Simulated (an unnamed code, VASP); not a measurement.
**One calculation of Nb, two programs**

```
Nb
1.0
     0.00000    2.16787    2.16787
     2.16787    0.00000    2.16787
     2.16787    2.16787    0.00000
Nb
1
Direct
  0.00000 0.00000 0.00000
```

Change from the starting cell: strain +0.025 along x and y, +0.025 along z, atoms carried along.

Alike in both runs: task single point; functional PBEsol; k mesh 20 × 20 × 20; occupations gaussian, width 0.15 eV; no spin polarisation.

|  | VASP | unnamed code |
| --- | --- | --- |
| version | VASP 6.6.1 | unnamed code |
| potentials or method | VASP PAW PBE potentials, release 64 (Nb_sv) | scalar-relativistic, plane waves, PAW |
| plane-wave cutoff (eV) | 500 | 420 |
| valence electrons in the cell | 13 | 13 |

|  | VASP | unnamed code | unnamed code less VASP |
| --- | --- | --- | --- |
| gap on the k mesh at the Fermi level (eV) | none | none | - |
| pressure (GPa) | -16.7 | -16.4 | +0.28 |

VASP's potentials were made for PBE, not for PBEsol. A gap of «none» marks a metal or a gap that the smearing closes. The functional is the same, so the differences come from potentials, cutoffs and numerics.

Cost of the runs:

- unnamed code: 2.5 s of wall time on 1 thread of an Arm Neoverse V2, started by `dft run input.yaml --threads 1 --pin off --max-ram 2560MiB --backend cpu --events-out ev --progress --plain --runs-dir out`.

Each time is that of a single run on a shared host, so it is rough. A run may also have computed things that aren't shown. The unnamed code was a development build. These times show the scale of the cost.
